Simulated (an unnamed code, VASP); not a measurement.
## Hf11O24 in VASP and in the unnamed code

```xyz
35
Lattice="-5.1150 5.1150 0.0000 0.0000 5.1150 5.1150 2.5575 7.6725 -5.1150" Properties=species:S:1:pos:R:3 pbc="T T T"
Hf   -2.5837    7.6483    0.0104
Hf    0.0319   10.2638   -0.0098
Hf   -2.5534    5.1187    2.5570
Hf   -0.0211    7.6353    2.6081
Hf   -2.5304   10.2772   -2.6089
Hf    0.0027    2.5622    2.5589
Hf   -2.5973   10.2095    2.6086
Hf    0.0466    7.7009   -2.6094
Hf   -2.5534    2.5623    0.0001
Hf    0.0222    5.1394   -0.0343
Hf   -2.5729   12.7730    0.0343
O    -3.7186    6.5114    1.3828
O    -1.2952    8.9404    1.2896
O     1.2080    6.3226   -3.7646
O    -1.3870    6.5051    3.7285
O    -3.8157    8.9703   -1.2863
O    -1.3268   11.5168   -1.2271
O    -3.7246    8.8458    3.7283
O    -1.2643    6.4126   -1.2867
O     1.2863    8.9056   -1.2262
O    -1.2260    3.8939    1.2280
O    -3.8314   11.5114    1.2753
O    -1.3261    8.9067   -3.8419
O    -1.2235    3.8899   -1.2775
O     1.2812    6.3999   -1.2775
O    -1.3257   14.0220   -1.2318
O    -3.8369    9.0057    1.2293
O    -1.2864   11.4996    1.2893
O     1.1742    9.0692   -3.7255
O    -1.2225    6.3989    1.2290
O     1.2649    8.9416    1.2899
O    -1.1638   11.4058   -3.7264
O    -3.7597    6.4745   -1.3522
O    -1.2550    8.9741   -1.2933
O     1.1682   11.3988   -1.3857
```

Alike in both runs: task single point; functional PBE; k mesh 2 × 2 × 2; occupations gaussian, width 0.05 eV; collinear spin.

|  | VASP | unnamed code |
| --- | --- | --- |
| version | VASP 6.6.1 | unnamed code |
| potentials or method | VASP PAW PBE potentials, release 64 (Hf_pv, O) | scalar-relativistic, plane waves, PAW |
| plane-wave cutoff (eV) | 520 | 420 |
| valence electrons in the cell | 254 | 430 |

|  | VASP | unnamed code | unnamed code less VASP |
| --- | --- | --- | --- |
| gap on the k mesh at the Fermi level (eV) | none | none | - |
| rms of the force components (eV/Å) | 0.031 | 0.011 | -0.0204 |
| net moment per atom (μB) | 0.00 | 0.03 | +0.027 |
| size of the moment on the site where the two differ most (μB) | 0.01 | 0.14 | +0.129 |

Site moments also hang on the region over which each program counts them. Atom by atom the forces differ by 0.031 eV/Å (rms over components). A gap of «none» marks a metal or a gap that the smearing closes. VASP's potentials hold 254 valence electrons a cell and the unnamed code's 430, so a difference there can come from the potentials and not from the codes.

The k mesh is coarse, so the values compare programs but aren't converged. Spin-orbit coupling is off throughout.

Run times:

- unnamed code: 175 s of wall time on 4 threads of an Arm Neoverse V1, started by `dft run input.yaml --threads 4 --pin off --max-ram 10240MiB --backend cpu --events-out ev --progress --plain --runs-dir out`.

Each time is that of a single run on a host shared with other jobs, which can slow it. A run may also have computed things that aren't shown. The unnamed code was a development build. These times show the scale of the cost.
